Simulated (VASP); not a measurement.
Wanted: the native input for a VASP 6.6.1 run.

| Item | Value |
| --- | --- |
| Task | relaxation of the atoms |
| Functional | PBE |
| Dispersion | D3(BJ) |
| Potentials or basis | VASP PAW PBE potentials, release 64 (H, C) |
| Cutoff | 520 eV |
| k mesh | 1 × 1 × 1 |
| Occupations | gaussian, width 0.005 eV |
| Spin | no spin polarisation |
| Dipole correction | no |
| Further INCAR settings | ALGO = Normal; EDIFF = 1e-06; ISYM = 0; IBRION = 2; EDIFFG = -0.01; NSW = 100 |

The structure of H4C lies in POSCAR:

```
H4C
1.0
   15.0000000000      0.0000000000      0.0000000000
    0.0000000000     15.5000000000      0.0000000000
    0.0000000000      0.0000000000     16.0000000000
H C
4 1
Direct
    0.5017059536      0.4990634116      0.4322102960
    0.4332692421      0.4988705723      0.5238755595
    0.5335063326      0.4442486882      0.5209015848
    0.5334089368      0.5568478981      0.5248939725
    0.4981095349      0.5009694297      0.4981185873
```

One way to write it, as run:

INCAR

```
SYSTEM = H4C
PREC     = Accurate       ! precision mode
ENCUT    = 520            ! plane-wave cutoff, eV
EDIFF    = 1E-6           ! SCF threshold, eV
ISMEAR   = 0              ! smearing method
SIGMA    = 0.005          ! smearing width, eV
LREAL    = .FALSE.        ! projectors in reciprocal space
LASPH    = .TRUE.         ! aspherical terms in the spheres
NELM     = 100            ! most SCF steps
ALGO     = Normal         ! electronic algorithm
ISIF     = 2              ! what is computed and relaxed
LWAVE    = .FALSE.        ! write WAVECAR
LCHARG   = .FALSE.        ! write CHGCAR
GGA      = PE             ! functional
IVDW     = 12             ! dispersion correction
IBRION   = 2              ! ionic algorithm
NSW      = 100            ! ionic steps
EDIFFG   = -0.01          ! ionic threshold
ISYM     = 0
```

KPOINTS

```
Automatic mesh
0
G
  1 1 1
  0 0 0
```

Potentials or basis: VASP PAW PBE potentials, release 64 (H, C).

Command:

```sh
$ cat potpaw_PBE.64/H/POTCAR potpaw_PBE.64/C/POTCAR > POTCAR
$ mpirun -np 1 vasp_gam > vasp.out
```

It gave:

```json
{
  "Energy gained by relaxing": "17.5 meV/atom",
  "Ionic steps": "15",
  "Gap between the frontier levels": "8.97 eV",
  "Dispersion energy per atom": "-0.006 eV"
}
```

It took 32 min on 1 thread of AMD EPYC 7R43 64-Core Processor (Zen 3), with other jobs on the host, peak memory 2.1 GiB.
